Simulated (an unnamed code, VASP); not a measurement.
LiCuAuO2 in VASP and in the unnamed code

File INCAR:

```
ALGO = Normal
EDIFF = 1E-6
ENCUT = 880
GGA = PE
GGA_COMPAT = F
ISIF = 2
ISMEAR = -1
LASPH = T
LCHARG = F
LREAL = F
LWAVE = F
NBANDS = 34
NELM = 120
PREC = Accurate
SIGMA = 0.05
```

Contents of KPOINTS:

```
k-points
0
Gamma
  8 8 8
```

The input POSCAR:

```
LiCuAuO2
1.0
    1.6699434548      0.9641423031      6.4188160000
   -1.6699434548      0.9641423031      6.4188160000
    0.0000000000     -1.9282846063      6.4188160000
Au Cu O Li
1 1 2 1
Direct
    0.9917940000      0.9917940000      0.9917940000
    0.5158030000      0.5158030000      0.5158030000
    0.1009220000      0.1009220000      0.1009220000
    0.8842220000      0.8842220000      0.8842220000
    0.7572590000      0.7572590000      0.7572590000
```

Contents of input.yaml:

```yaml
crystal:
  lattice:
    - [1.6699434548, 0.9641423031, 6.418816]
    - [-1.6699434548, 0.9641423031, 6.418816]
    - [0.0, -1.9282846063, 6.418816]
  atoms:
    - { symbol: Au, position: [0.991794, 0.991794, 0.991794] }
    - { symbol: Cu, position: [0.515803, 0.515803, 0.515803] }
    - { symbol: O, position: [0.100922, 0.100922, 0.100922] }
    - { symbol: O, position: [0.884222, 0.884222, 0.884222] }
    - { symbol: Li, position: [0.757259, 0.757259, 0.757259] }
hamiltonian:
  xc: pbe
  pseudopotentials: { kind: paw }
kpoints:
  mp_grid: { grid: [8, 8, 8] }
scf:
  occupations: { method: fermi_dirac, width: 0.05 }
output:
  forces: true
  stress: true
  eigenvalues: true
  write_density: true
  write_potential: true
  elf: true
  volumetric_format: npy
```

Alike in both runs: task single point; functional PBE; k mesh 8 × 8 × 8; occupations fermi-dirac, width 0.05 eV; no spin polarisation.

```csv
,VASP,unnamed code
version,VASP 6.6.1,unnamed code
potentials or method,"VASP PAW PBE potentials, release 64 (Au_sv_GW, Cu_sv_GW, O, Li_sv)",unnamed-code PAW
plane-wave cutoff (eV),880,420
valence electrons in the cell,53,53
```

```csv
,VASP,unnamed code,unnamed code less VASP
gap on the k mesh at the Fermi level (eV),none,none,-
pressure (GPa),-4.6,-4.7,-0.06
"traceless stress, the component that is largest in VASP (GPa)",-0.66,-0.91,-0.254
rms of the force components (eV/Å),0.135,0.143,+0.0081
```

Atom by atom the forces differ by 0.015 eV/Å (rms over components). A gap of «none» marks a metal or a gap that the smearing closes.

Spin-orbit coupling is off throughout.

Cost of the runs:

- unnamed code: 3 s of wall time on 2 threads of an AMD EPYC 9R45 (Zen 5), started by `dft run input.yaml --threads 2 --pin off --max-ram 5632MiB --backend cpu --events-out ev --progress --plain --runs-dir out`.

Each time is that of a single run on a shared host, so it is rough. A time includes anything else that the run computed. The unnamed code was a development build. These times show the scale of the cost.
